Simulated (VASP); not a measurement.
A run of VASP 6.6.1 is set up as follows.

File INCAR:

```
PREC = Accurate
ENCUT = 500
EDIFF = 1E-6
ISMEAR = 0
SIGMA = 0.1
LREAL = F
LASPH = T
NELM = 120
ALGO = Normal
ISIF = 2
LWAVE = F
LCHARG = T
GGA = CA
LELF = T
LVHAR = T
NBANDS = 10
GGA_COMPAT = F
```

File KPOINTS:

```
Automatic mesh
0
Gamma
  8 8 8
```

POSCAR

```
Ir
1.0
    0.0000000000      1.9078981113      1.9078981113
    1.9078981113      0.0000000000      1.9078981113
    1.9078981113      1.9078981113      0.0000000000
Ir
1
Direct
    0.0000000000      0.0000000000      0.0000000000
```

Potentials or basis: VASP PAW LDA potentials, release 64 (Ir).

Run with:

```bash
$ cat potpaw_LDA.64/Ir/POTCAR > POTCAR
$ mpirun -np 1 vasp_std > vasp.out
```

Predict the band gap on the k mesh.

zero (an odd number of electrons rules out a gap without spin polarisation).

What does it give for the pressure?

2.5 GPa.

Caveat: spin-orbit coupling is left out, which moves the levels of the heavy elements.

Cost: the LDA single point behind this took 7.2 s of wall time on one MPI rank of Intel Xeon 8259CL. The host was shared, so the time is rough.
